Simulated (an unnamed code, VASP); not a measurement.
# LiNbO3 in VASP and in the unnamed code

```
CELL_PARAMETERS angstrom
3.33122 0.00000 0.00000
-1.66561 2.88492 0.00000
0.00000 0.00000 5.87169
ATOMIC_POSITIONS crystal
Li 0.00000 0.00000 0.00000
Nb 0.00000 0.00000 0.50000
O 0.50000 0.00000 0.50000
O 0.00000 0.50000 0.50000
O 0.50000 0.50000 0.50000
```

Alike in both runs: task relaxation of cell and atoms; functional PBE; k mesh 6 × 6 × 4; occupations gaussian, width 0.1 eV; no spin polarisation.

|  | VASP | unnamed code |
| --- | --- | --- |
| version | VASP 6.6.1 | unnamed code |
| potentials or method | VASP PAW PBE potentials, release 64 (Li_sv, Nb_sv, O_h), cutoff 910 eV | scalar-relativistic, plane waves, PAW |
| valence electrons in the cell | 34 | 34 |

|  | VASP | unnamed code | unnamed code less VASP |
| --- | --- | --- | --- |
| gap on the k mesh at the Fermi level, each at its own relaxed structure (eV) | none | none | - |
| relaxed volume (Å³/atom) | 15.78 | 17.14 | +1.360 |
| relaxed cell length with the largest relative difference (Å) | 5.452 | 5.629 | +0.1775 |

A gap of «none» marks a metal or a gap that the smearing closes. One of these differences is far larger than is usual between the two programs; its cause wasn't traced.

The k mesh is coarse, so the values compare programs but aren't converged. Noted on VASP's run: the cutoff is short for stress, so the pressure is rough; the volume moved by over 15 %.

How long it took:

- unnamed code: 25 s of wall time on 1 thread of an Arm Neoverse V2, started by `dft run input.yaml --threads 1 --pin off --max-ram 2560MiB --backend cpu --events-out ev --progress --plain --runs-dir out`.

Each run was timed once on a host shared with other jobs, which can slow it. The unnamed code's time covers its whole relaxation, of 14 steps. The unnamed code was a development build.
